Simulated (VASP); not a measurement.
# TePb (Fm-3m) in VASP: notebook

Runs on TePb. Level: PBE. Tasks: elastic constants, vibrations by perturbation theory, dielectric tensor.

All numbers are computed with VASP 6.6.1; they aren't measurements. Logs are shortened: lines on timing, memory, paths and dates and some standing lists are left out, and cuts for length are marked.

## 1. The cell of the first run

The structure is cubic, space group Fm-3m (No. 225). The conventional cell has a = 6.192 Å, b = 6.192 Å, c = 6.192 Å, α = 90.00°, β = 90.00°, γ = 90.00°. Pb (site symmetry m-3m) has 6 Te at 3.10 Å within 4.1 Å. Te (site symmetry m-3m) has 6 Pb at 3.10 Å within 4.1 Å.

## 2. Elastic constants, PBE (29.68 Å³/atom)

The input, INCAR:

```
SYSTEM = TePb
PREC = Accurate ; ENCUT = 500
EDIFF = 1E-8 ; ISMEAR = 0
SIGMA = 0.01 ; LREAL = .False.
LASPH = .True. ; NELM = 120
ALGO = Normal ; ISIF = 3
LWAVE = .False. ; LCHARG = .False.
GGA = PE ; IBRION = 6
NFREE = 2 ; POTIM = 0.015
NSW = 1 ; GGA_COMPAT = .False.
```

The input, KPOINTS:

```
Automatic mesh
0
Gamma
  6 6 6
  0 0 0
```

The input, POSCAR:

```
TePb
1.0
    0.0000000000      3.0962155100      3.0962155100
    3.0962155100      0.0000000000      3.0962155100
    3.0962155100      3.0962155100      0.0000000000
Pb Te
1 1
Direct
    0.0000000000      0.0000000000      0.0000000000
    0.5000000000      0.5000000000      0.5000000000
```

Potentials or basis: VASP PAW PBE potentials, release 64 (Pb_d, Te).

Started as:

```console
cat potpaw_PBE.64/Pb_d/POTCAR potpaw_PBE.64/Te/POTCAR > POTCAR
mpirun -np 1 vasp_std > vasp.out
```

OUTCAR:

```text
SYSTEM = TePb
   PREC = Accurate
   ENCUT = 500
   EDIFF = 1E-8
   ISMEAR = 0
   LREAL = .False.
   LASPH = .True.
   NELM = 120
   ISIF = 3
   GGA = PE
   IBRION = 6
   NFREE = 2
   POTIM = 0.015
   NSW = 1

 ion  position               nearest neighbor table
   1  0.000  0.000  0.000-   2 3.10   2 3.10   2 3.10   2 3.10   2 3.10   2 3.10
   2  0.500  0.500  0.500-   1 3.10   1 3.10   1 3.10   1 3.10   1 3.10   1 3.10

  LATTYP: Found a face centered cubic cell.
 ALAT       =     6.1924310200

  Lattice vectors:

 A1 = (   0.0000000000,   3.0962155100,   3.0962155100)
 A2 = (   3.0962155100,   0.0000000000,   3.0962155100)
 A3 = (   3.0962155100,   3.0962155100,   0.0000000000)

Analysis of symmetry for initial positions (statically):
=====================================================================
 Subroutine PRICEL returns:
 Original cell was already a primitive cell.

 Routine SETGRP: Setting up the symmetry group for a
 face centered cubic supercell.

 Subroutine GETGRP returns: Found 48 space group operations
 (whereof 48 operations were pure point group operations)
 out of a pool of 48 trial point group operations.

The static configuration has the point symmetry O_h .

Analysis of symmetry for dynamics (positions and initial velocities):
=====================================================================
 Subroutine PRICEL returns:
 Original cell was already a primitive cell.

 Routine SETGRP: Setting up the symmetry group for a
 face centered cubic supercell.

 Subroutine GETGRP returns: Found 48 space group operations
 (whereof 48 operations were pure point group operations)
 out of a pool of 48 trial point group operations.

The dynamic configuration has the point symmetry O_h .

 Subroutine INISYM returns: Found 48 space group operations
[... 731 lines left out ...]
      3      -9.5760      2.00000
      4      -9.5584      2.00000
      5      -9.5487      2.00000
      6      -3.5413      2.00000
      7      -1.3929      2.00000
      8       2.5862      2.00000
      9       4.8160      2.00000
     10       5.3337      2.00000
     11      10.4319      0.00000
     12      10.4673      0.00000
     13      13.1408      0.00000
     14      13.2943      0.00000

 [... further k-points ...]

------------------------ aborting loop because EDIFF is reached ----------------------------------------

  FORCE on cell =-STRESS in cart. coord.  units (eV):
  Direction    XX          YY          ZZ          XY          YZ          ZX
  --------------------------------------------------------------------------------------
  -------------------------------------------------------------------------------------
  Total        3.8006636      3.7950244      3.7950244      0.0000000     -0.0000000      0.0000000
  in kB      102.5761686    102.4239728    102.4239728      0.0000000     -0.0000000      0.0000000
  external PRESSURE =     102.4747047 kB  Pullay stress =       0.0000000 kB
[... 17 lines left out ...]
  FREE ENERGIE OF THE ION-ELECTRON SYSTEM (eV)
  ---------------------------------------------------
  free  energy   TOTEN  =        -7.2103446106 eV

  energy  without entropy=       -7.2103446106  energy(sigma->0) =       -7.21034461

 INTERNAL STRAIN TENSORS FROM STRAINED CELLS
 ============================================

 INTERNAL STRAIN TENSOR FOR ION    1 for displacements in x,y,z  (eV/Angst):
          X           Y           Z          XY          YZ          ZX
  --------------------------------------------------------------------------------
  x     0.00000    -0.00000     0.00000     0.00000    -0.00000    -0.00000
  y    -0.00000    -0.00000    -0.00000    -0.00000     0.00000    -0.00000
  z    -0.00000     0.00000    -0.00000     0.00000     0.00000     0.00000

 INTERNAL STRAIN TENSORS FROM DISPLACED ATOMS
 ============================================

 INTERNAL STRAIN TENSOR FOR ION    1 for displacements in x,y,z  (eV/Angst):
          X           Y           Z          XY          YZ          ZX
  --------------------------------------------------------------------------------
  x     0.00000     0.00000     0.00000     0.00000     0.00000     0.00000
  y     0.00000     0.00000     0.00000     0.00000     0.00000     0.00000
  z     0.00000     0.00000     0.00000     0.00000     0.00000     0.00000

 INTERNAL STRAIN TENSOR FOR ION    2 for displacements in x,y,z  (eV/Angst):
          X           Y           Z          XY          YZ          ZX
  --------------------------------------------------------------------------------
  x     0.00000     0.00000     0.00000     0.00000     0.00000     0.00000
  y     0.00000     0.00000     0.00000     0.00000     0.00000     0.00000
  z     0.00000     0.00000     0.00000     0.00000     0.00000     0.00000

 Eigenvectors and eigenvalues of the dynamical matrix
 ----------------------------------------------------

   1 f  =    2.370798 THz    14.896165 2PiTHz   79.081318 cm-1     9.804829 meV
             X         Y         Z           dx          dy          dz
      0.000000  0.000000  0.000000    -0.616927   -0.000000   -0.000000
      3.096216  3.096216  3.096216     0.787020    0.000000    0.000000
[... 21 lines left out ...]
   6 f/i=    0.001280 THz     0.008040 2PiTHz    0.042685 cm-1     0.005292 meV
             X         Y         Z           dx          dy          dz
      0.000000  0.000000  0.000000     0.000000    0.000000    0.787020
      3.096216  3.096216  3.096216     0.000000    0.000000    0.616927

--------------------------------------------------------------------------------------------------------

 ELASTIC MODULI CONTR FROM IONIC RELAXATION (kBar)
 Direction    XX          YY          ZZ          XY          YZ          ZX
 --------------------------------------------------------------------------------
 XX           0.0000      0.0000      0.0000      0.0000      0.0000      0.0000
 YY           0.0000      0.0000      0.0000      0.0000      0.0000      0.0000
 ZZ           0.0000      0.0000      0.0000      0.0000      0.0000      0.0000
 XY           0.0000      0.0000      0.0000      0.0000      0.0000      0.0000
 YZ           0.0000      0.0000      0.0000      0.0000      0.0000      0.0000
 ZX           0.0000      0.0000      0.0000      0.0000      0.0000      0.0000
 --------------------------------------------------------------------------------

 TOTAL ELASTIC MODULI (kBar)
 Direction    XX          YY          ZZ          XY          YZ          ZX
 --------------------------------------------------------------------------------
 XX        2094.5274     21.8656     21.8656     -0.0000     -0.0000     -0.0000
 YY          21.8656   2094.5274     21.8656     -0.0000      0.0000      0.0000
 ZZ          21.8656     21.8656   2094.5274     -0.0000      0.0000     -0.0000
 XY          -0.0000     -0.0000     -0.0000    125.2360      0.0000      0.0000
 YZ          -0.0000      0.0000      0.0000      0.0000    125.2360      0.0000
 ZX          -0.0000      0.0000     -0.0000      0.0000      0.0000    125.2360
 --------------------------------------------------------------------------------
```

stdout:

```text
POSCAR found type information on POSCAR PbTe
 POSCAR found :  2 types and       2 ions
 scaLAPACK will be used
 LDA part: xc-table for (Slater+PW92), standard interpolation
 POSCAR, INCAR and KPOINTS ok, starting setup
 FFT: planning ... GRIDC
 FFT: planning ... GRID_SOFT
 FFT: planning ... GRID
 WAVECAR not read
 entering main loop
 Found     2 degrees of freedom:
 Adding 6 more for cell shape distortion
 Finite differences POTIM= 0.01500 DOF=   8
 bond charge predicted
 Finite differences progress:
 bond charge predicted
 Finite differences progress:
 bond charge predicted
 Finite differences progress:
 bond charge predicted
 Finite differences progress:
 bond charge predicted
 Finite differences progress:
 bond charge predicted
 Finite differences progress:
 bond charge predicted
 Finite differences progress:
 bond charge predicted
 Finite differences progress:
 bond charge predicted
 Finite differences progress:
 bond charge predicted
 Finite differences progress:
 bond charge predicted
 Finite differences progress:
 bond charge predicted
 Finite differences progress:
 bond charge predicted
 Finite differences progress:
 bond charge predicted
 Finite differences progress:
 bond charge predicted
 Finite differences progress:
 bond charge predicted
 Finite differences progress:
```

It took 5.2 min on 1 thread of Intel Xeon Platinum 8259CL at 2.50GHz (Skylake/Cascade Lake), shared host; peak memory 0.25 GiB.

Results:

| Quantity | Value |
| --- | --- |
| Elastic constants C11, C12, C44 | 220, 12, 13 GPa |
| Voigt bulk modulus | 82 GPa |
| Highest phonon frequency at Γ, LO-TO splitting left out | 79 cm⁻¹ |

Phonon frequencies in cm⁻¹ (negative: imaginary):
| q point | frequencies |
| --- | --- |
| (0.000, 0.000, 0.000) | 0 0 0 79 79 79 |

Elastic tensor in Voigt notation (GPa, in the Cartesian axes of the cell as first typed):
```
220  12  12   0   0   0
 12 220  12   0   0   0
 12  12 220   0   0   0
  0   0   0  13   0   0
  0   0   0   0  13   0
  0   0   0   0   0  13
```

Clamped-ion elastic tensor (GPa):
```
220  12  12   0   0   0
 12 220  12   0   0   0
 12  12 220   0   0   0
  0   0   0  13   0   0
  0   0   0   0  13   0
  0   0   0   0   0  13
```

Pressure term: the cell is under a pressure of 10.2 GPa, the mean of the first three numbers on the first "in kB" line of OUTCAR. That line isn't among those quoted here. By convention, VASP's IBRION = 6 tables give the curvature of the energy in logarithmic strain, while the moduli and stability follow from the slopes of stress against strain. In a stressed cell the two differ by the pressure in the nine constants of the upper-left block (C11, C12, …, C33). So 10.2 GPa was added to those nine, and the others, such as C44, are unchanged. That makes C11 220 GPa in place of 209, and the Voigt bulk modulus 82 GPa in place of 71. The table in the OUTCAR excerpt is as VASP printed it.

Caveat: the cell is under stress, which shifts elastic constants; spin-orbit coupling is left out, which moves the levels of the heavy elements.

## 3. Vibrations by perturbation theory, PBE

This run uses another cell than the first one, of 33.73 Å³/atom.

The input, INCAR:

```
SYSTEM = TePb
ALGO = Normal
EDIFF = 1E-8
ENCUT = 520
GGA = PE
IBRION = 8
ISIF = 2
ISMEAR = -1
LASPH = .TRUE.
LCHARG = .TRUE.
LREAL = .FALSE.
LWAVE = .FALSE.
NELM = 80
NSW = 1
PREC = Accurate
SIGMA = 0.05
```

The input, KPOINTS:

```
k-points
0
G
  5 5 5
  0 0 0
```

The input, POSCAR:

```
TePb
1.0
    0.0000000000      3.2310000000      3.2310000000
    3.2310000000      0.0000000000      3.2310000000
    3.2310000000      3.2310000000      0.0000000000
Pb Te
1 1
Direct
    0.0000000000      0.0000000000      0.0000000000
    0.5000000000      0.5000000000      0.5000000000
```

Potentials or basis: VASP PAW PBE potentials, release 64 (Pb_d, Te).

Started as:

```console
cat potpaw_PBE.64/Pb_d/POTCAR potpaw_PBE.64/Te/POTCAR > POTCAR
mpirun -np 1 vasp_std > vasp.out
```

OUTCAR:

```text
SYSTEM = TePb
   EDIFF = 1E-8
   ENCUT = 520
   GGA = PE
   IBRION = 8
   ISIF = 2
   ISMEAR = -1
   LASPH = .TRUE.
   LREAL = .FALSE.
   NELM = 80
   NSW = 1
   PREC = Accurate

 ion  position               nearest neighbor table
   1  0.000  0.000  0.000-   2 3.23   2 3.23   2 3.23   2 3.23   2 3.23   2 3.23
   2  0.500  0.500  0.500-   1 3.23   1 3.23   1 3.23   1 3.23   1 3.23   1 3.23

  LATTYP: Found a face centered cubic cell.
 ALAT       =     6.4620000000

  Lattice vectors:

 A1 = (   0.0000000000,   3.2310000000,   3.2310000000)
 A2 = (   3.2310000000,   0.0000000000,   3.2310000000)
 A3 = (   3.2310000000,   3.2310000000,   0.0000000000)

Analysis of symmetry for initial positions (statically):
=====================================================================
 Subroutine PRICEL returns:
[... 383 lines left out ...]

------------------------ aborting loop because EDIFF is reached ----------------------------------------

 INTERNAL STRAIN TENSOR  FOR ION    2  DIRECTION 1   (eV/Angst):
 -----------------------------------------------------------------------------
    -0.00171 -0.00000  0.00000
    -0.00000  0.00384  0.00000
    -0.00000  0.00000  0.00384

 INTERNAL STRAIN TENSOR FOR ION    2 for displacements in x,y,z  (eV/Angst):
          X           Y           Z          XY          YZ          ZX
  --------------------------------------------------------------------------------
  x     0.00000     0.00000     0.00000     0.00000     0.00000     0.00000
  y     0.00000     0.00000     0.00000     0.00000     0.00000     0.00000
  z     0.00000     0.00000     0.00000     0.00000     0.00000     0.00000

 SECOND DERIVATIVES (NOT SYMMETRIZED)
 ------------------------------------
               1X          1Y          1Z          2X          2Y          2Z
  1X    -0.370659    0.000000    0.000000    0.370659    0.000000    0.000000
  1Y     0.000000   -0.370659    0.000000    0.000000    0.370659    0.000000
  1Z     0.000000    0.000000   -0.370659    0.000000    0.000000    0.370659
  2X     0.357748    0.000000    0.000000   -0.357748    0.000000    0.000000
  2Y     0.000000    0.357748    0.000000    0.000000   -0.357748    0.000000
  2Z     0.000000    0.000000    0.357748    0.000000    0.000000   -0.357748

 Eigenvectors and eigenvalues of the dynamical matrix
 ----------------------------------------------------

   1 f  =    1.059484 THz     6.656935 2PiTHz   35.340585 cm-1     4.381672 meV
             X         Y         Z           dx          dy          dz
      0.000000  0.000000  0.000000     0.000000    0.624128    0.000000
      3.231000  3.231000  3.231000     0.000000   -0.781322    0.000000
[... 21 lines left out ...]
   6 f/i=    0.009158 THz     0.057542 2PiTHz    0.305480 cm-1     0.037875 meV
             X         Y         Z           dx          dy          dz
      0.000000  0.000000  0.000000     0.000000    0.000000    0.781322
      3.231000  3.231000  3.231000     0.000000    0.000000    0.624128

--------------------------------------------------------------------------------------------------------

 ELASTIC MODULI CONTR FROM IONIC RELAXATION (kBar)
 Direction    XX          YY          ZZ          XY          YZ          ZX
 --------------------------------------------------------------------------------
 XX           0.0000      0.0000      0.0000      0.0000      0.0000      0.0000
 YY           0.0000      0.0000      0.0000      0.0000      0.0000      0.0000
 ZZ           0.0000      0.0000      0.0000      0.0000      0.0000      0.0000
 XY           0.0000      0.0000      0.0000      0.0000      0.0000      0.0000
 YZ           0.0000      0.0000      0.0000      0.0000      0.0000      0.0000
 ZX           0.0000      0.0000      0.0000      0.0000      0.0000      0.0000
 --------------------------------------------------------------------------------
```

Wall time 3.7 min (1 thread of Intel Xeon 8259CL, shared host); peak memory 0.26 GiB.

Results:

```
Highest phonon frequency at Γ, LO-TO splitting left out : 35 cm⁻¹
```

Phonon frequencies in cm⁻¹ (negative: imaginary):
```tsv
q point	frequencies
(0.000, 0.000, 0.000)	0 0 0 35 35 35
```

Caveat: the cell stands under pressure or tension, which shifts response properties; this odd mesh misses L, so gap, dielectric constants and Born charges aren't listed; spin-orbit coupling is left out, which moves the levels of the heavy elements.

[end of part 1 of 2]
